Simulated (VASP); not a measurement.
# SnO2 in VASP: further runs, part 3 of 3

VASP 6.6.1. The steps go on from the part before.

## 4. Single point, PBEsol (atom 3 (O) moved 0.08 Å along y)

The input, INCAR:

```
ALGO = Normal ; EDIFF = 1E-6
ENCUT = 520 ; GGA = PS
ISIF = 2 ; ISMEAR = 0
LASPH = True ; LCHARG = True
LELF = True ; LREAL = False
LVHAR = True ; LWAVE = False
NBANDS = 20 ; NELM = 80
PREC = Accurate ; SIGMA = 0.05
```

The input, KPOINTS:

```
k-points
0
Gamma
  10 10 10
```

The input, POSCAR:

```
SnO2
1.0
    0.0000000000      2.5425519447      2.5425519447
    2.5425519447      0.0000000000      2.5425519447
    2.5425519447      2.5425519447      0.0000000000
Sn O
1 2
Direct
    0.0000000000      0.0000000000      0.0000000000
    0.2500000000      0.2500000000      0.2500000000
    0.7657322253      0.7342677747      0.7657322253
```

Potentials or basis: VASP PAW PBE potentials, release 64 (Sn_d, O).

Started as:

```bash
$ cat potpaw_PBE.64/Sn_d/POTCAR potpaw_PBE.64/O/POTCAR > POTCAR
$ mpirun -np 1 vasp_std > vasp.out
```

OUTCAR:

```text
EDIFF = 1E-6
   ENCUT = 520
   GGA = PS
   ISIF = 2
   ISMEAR = 0
   LASPH = True
   LREAL = False
   NELM = 80
   PREC = Accurate

 ion  position               nearest neighbor table
   1  0.000  0.000  0.000-   3 2.16   3 2.16   2 2.20   2 2.20   2 2.20   2 2.20   3 2.25   3 2.25

   2  0.250  0.250  0.250-   1 2.20   1 2.20   1 2.20   1 2.20
   3  0.766  0.734  0.766-   1 2.16   1 2.16   1 2.25   1 2.25

  LATTYP: Found a face centered cubic cell.
 ALAT       =     5.0851038894

  Lattice vectors:

 A1 = (   0.0000000000,   2.5425519447,   2.5425519447)
 A2 = (   2.5425519447,   0.0000000000,   2.5425519447)
 A3 = (   2.5425519447,   2.5425519447,   0.0000000000)

Analysis of symmetry for initial positions (statically):
=====================================================================
 Subroutine PRICEL returns:
 Original cell was already a primitive cell.

 Routine SETGRP: Setting up the symmetry group for a
 face centered cubic supercell.

 Subroutine GETGRP returns: Found  4 space group operations
 (whereof  4 operations were pure point group operations)
 out of a pool of 48 trial point group operations.

The static configuration has the point symmetry C_2v.

Analysis of symmetry for dynamics (positions and initial velocities):
=====================================================================
 Subroutine PRICEL returns:
 Original cell was already a primitive cell.

 Routine SETGRP: Setting up the symmetry group for a
 face centered cubic supercell.

 Subroutine GETGRP returns: Found  4 space group operations
 (whereof  4 operations were pure point group operations)
[... 113 lines left out ...]
   TEBEG  =    0.0;   TEEND  =   0.0 temperature during run
   PSTRESS=    0.0 pullay stress
   NELECT =      26.0000    total number of electrons
   NUPDOWN=      -1.0000    fix difference up-down
   EMIN   =  10.00;   EMAX   =-10.00  energy-range for DOS
   EFERMI =   0.00;   METHOD = LEGACY
   ISMEAR =     0;   SIGMA  =   0.05  broadening in eV -4-tet -1-fermi 0-gaus
   EFERMI_NEDOS =   21; number of points for ismear=-14 and -15
   IALGO  =     38    algorithm
   IMIX   =      4    mixing-type and parameters
     AMIX     =   0.40;   BMIX     =  1.00
     AMIX_MAG =   1.60;   BMIX_MAG =  1.00
  volume/ion in A,a.u.               =      10.96        73.95
  Fermi-wavevector in a.u.,A,eV,Ry     =   1.513978  2.861003 31.186297  2.292128
  Thomas-Fermi vector in A             =   2.623697
   LORBIT       =      0    0 simple, 1 ext, 2 COOP (PROOUT), +10 PAW based schemes
   GGA     = PS    functional components
   LHFCALC =     F    Hartree Fock is set to
   AEXX    =    0.0000 exact exchange contribution
   IVDW    =     0    specifies the selected vdW correction
   LEPSILON=     F    determine dielectric tensor
   LRPA    =     F    only Hartree local field effects (RPA)
 non-spin polarized calculation
 Gauss-broadening in eV      SIGMA  =   0.05
  energy-cutoff  :      520.00
  volume of cell :       32.87
 maximum number of plane-waves:       903
   NGX = 13   NGY = 13   NGZ = 13

 number of electron      25.9999985 magnetization

 Free energy of the ion-electron system (eV)
  ---------------------------------------------------
  ext. energy  EPLUGINS =         0.00000000
  ---------------------------------------------------
  free energy    TOTEN  =       -19.14236255 eV

  energy without entropy =      -19.14229336  energy(sigma->0) =      -19.14232796

 E-fermi :   7.8137     XC(G=0): -12.1419

 val. band max:        7.7474802061   @ k =   0.5000   0.2000  -0.3000
 cond. band min:       7.8351290836   @ k =   0.0000   0.0000   0.0000
 fundamental gap:      0.0876488775
 Fermi energy:         7.8137249617

 k-point     1 :       0.0000    0.0000    0.0000
  band No.  band energies     occupation
      1     -12.7332      2.00000
      2     -12.7102      2.00000
      3     -12.7088      2.00000
      4     -12.5517      2.00000
      5     -12.5486      2.00000
      6     -11.8563      2.00000
[... 541 lines left out ...]
     19      23.0865      0.00000
     20      24.8848      0.00000

 [... further k-points ...]

------------------------ aborting loop because EDIFF is reached ----------------------------------------

  FORCE on cell =-STRESS in cart. coord.  units (eV):
  Direction    XX          YY          ZZ          XY          YZ          ZX
  --------------------------------------------------------------------------------------
  -------------------------------------------------------------------------------------
  Total        0.1100151      0.2913418      0.1100151      0.0000000      0.0000000      0.2394973
  in kB        5.3619557     14.1995289      5.3619557      0.0000000      0.0000000     11.6727111
  external PRESSURE =       8.3078135 kB  Pullay stress =       0.0000000 kB

 VOLUME and BASIS-vectors are now :
 -----------------------------------------------------------------------------
  energy-cutoff  :      520.00
  volume of cell :       32.87
      direct lattice vectors                 reciprocal lattice vectors
     0.000000000  2.542551945  2.542551945    -0.196652816  0.196652816  0.196652816
     2.542551945  0.000000000  2.542551945     0.196652816 -0.196652816  0.196652816
     2.542551945  2.542551945  0.000000000     0.196652816  0.196652816 -0.196652816

 POSITION                                       TOTAL-FORCE (eV/Angst)
 -----------------------------------------------------------------------------------
      0.00000      0.00000      0.00000         0.000000      0.364972      0.000000
      1.27128      1.27128      1.27128         0.000000      0.459426      0.000000
      3.81383      3.89383      3.81383         0.000000     -0.824398      0.000000
 -----------------------------------------------------------------------------------
    total drift:                                0.000001      0.000257      0.000001

  FREE ENERGIE OF THE ION-ELECTRON SYSTEM (eV)
  ---------------------------------------------------
  free  energy   TOTEN  =       -19.1423625494 eV

  energy  without entropy=      -19.1422933636  energy(sigma->0) =      -19.14232796
```

Run time: 86 s. Hardware: 1 thread of Intel Xeon Platinum 8559C (Emerald Rapids), shared host; peak memory 0.23 GiB.

What came out:

```
Free energy            : -19.1424 eV
Pressure               : 0.8 GPa
Largest force          : 0.824 eV/Å
Band gap on the k mesh : 0.09 eV (least direct gap 1.34 eV)
```

Forces in eV/Å, atoms in the order of the input:
```
Sn   0.000  0.365  0.000
O    0.000  0.459  0.000
O    0.000 -0.824  0.000
```

Stress tensor (GPa, compression positive):
```
0.54 0.00 1.17
0.00 1.42 0.00
1.17 0.00 0.54
```

Caveat: the cell differs from its parent crystal (atom 3 (O) moved 0.08 Å along y); semilocal functionals underestimate gaps, and a narrow one can read as zero; the PAW data sets were made with another functional, which shifts forces and pressure a little; spin-orbit coupling is left out, which moves the levels of the heavy elements. A k mesh can miss the band edges.

## 5. Single point, PBEsol

This run uses another cell than the first one, of 10.96 Å³/atom.

The input, INCAR:

```
ALGO = Normal ; EDIFF = 1E-6
ENCUT = 520 ; GGA = PS
ISIF = 2 ; ISMEAR = 0
LASPH = T ; LCHARG = F
LREAL = F ; LWAVE = F
NBANDS = 20 ; NELM = 60
PREC = Accurate ; SIGMA = 0.05
```

KPOINTS is that of step 4.

The input, POSCAR:

```
SnO2
1.0
   -0.0254255194      2.5425519447      2.5425519447
    2.5425519447     -0.0254255194      2.5425519447
    2.5171264253      2.5171264253      0.0000000000
Sn O
1 2
Direct
    0.0000000000      0.0000000000      0.0000000000
    0.2500000000      0.2500000000      0.2500000000
    0.7500000000      0.7500000000      0.7500000000
```

Started as:

```bash
$ cat potpaw_PBE.64/Sn_d/POTCAR potpaw_PBE.64/O/POTCAR > POTCAR
$ mpirun -np 1 vasp_std > vasp.out
```

Wall time 83 s (1 thread of Intel Xeon Platinum 8559C (Emerald Rapids), shared host); peak memory 0.23 GiB.

Results (log left out):

```
Free energy            : -19.1742 eV
Pressure               : 0.5 GPa
Largest force          : 0.058 eV/Å
Band gap on the k mesh : 0.11 eV (least direct gap 1.42 eV)
```

Forces on the atoms (eV/Å):
```
Sn   0.000  0.000  0.000
O    0.000  0.000  0.058
O    0.000  0.000 -0.058
```

Stress tensor (GPa, compression positive):
```
0.53 0.46 0.00
0.46 0.53 0.00
0.00 0.00 0.53
```

Levels at points of the mesh, in eV from the valence-band top:
```tsv
k point	band 11	band 12	band 13	band 14	band 15	band 16
(0.00, 0.00, 0.00)	-1.47	-1.39	-1.31	0.11	6.71	6.93
(0.50, 0.00, 0.00)	-3.37	-2.13	-2.10	4.74	7.80	10.09
(0.50, 0.50, 0.00)	-0.22	-0.16	-0.11	3.13	7.05	9.69
(0.00, 0.00, 0.50)	-3.42	-2.15	-2.13	4.81	7.89	10.08
(0.50, 0.00, 0.50)	-0.19	-0.19	-0.11	3.12	7.04	9.70
```

Caveat: semilocal functionals underestimate gaps, and a narrow one can read as zero; the PAW data sets were made with another functional, which shifts forces and pressure a little; spin-orbit coupling is left out, which moves the levels of the heavy elements. A k mesh can miss the band edges.

## 6. Summary

```csv
cell,gap on the mesh (eV),pressure (GPa),largest force (eV/Å)
"a = 3.620 Å, angles 60.0°, 3 atoms, atomic positions A",none,-3.4,-
"a = 3.643 Å, angles 60.0°, 3 atoms, atomic positions A",none,-6.9,-
"a = 3.596 Å, angles 60.0°, 3 atoms, atomic positions B",0.09,0.8,0.82
"a = 3.596, b = 3.596, c = 3.560 Å, angles 60.3, 60.3, 60.7°, 3 atoms, atomic positions A",0.11,0.5,0.06
```

Alike in all rows: task single point; level PBEsol; potentials or basis VASP PAW PBE potentials, release 64 (Sn_d, O); no spin polarisation; k mesh 10 × 10 × 10; cutoff (eV) 520; smearing gaussian 0.05 eV.

Caveats: semilocal functionals underestimate gaps, and a narrow one can read as zero; the PAW data sets were made with another functional, which shifts forces and pressure a little; spin-orbit coupling is left out, which moves the levels of the heavy elements; the cell stands under tension (at least some runs).

Total energies depend on the potentials used, so only differences within one code and one set of settings carry meaning.

The gap in the log of VASP goes by the Fermi energy; the results here count the filled bands.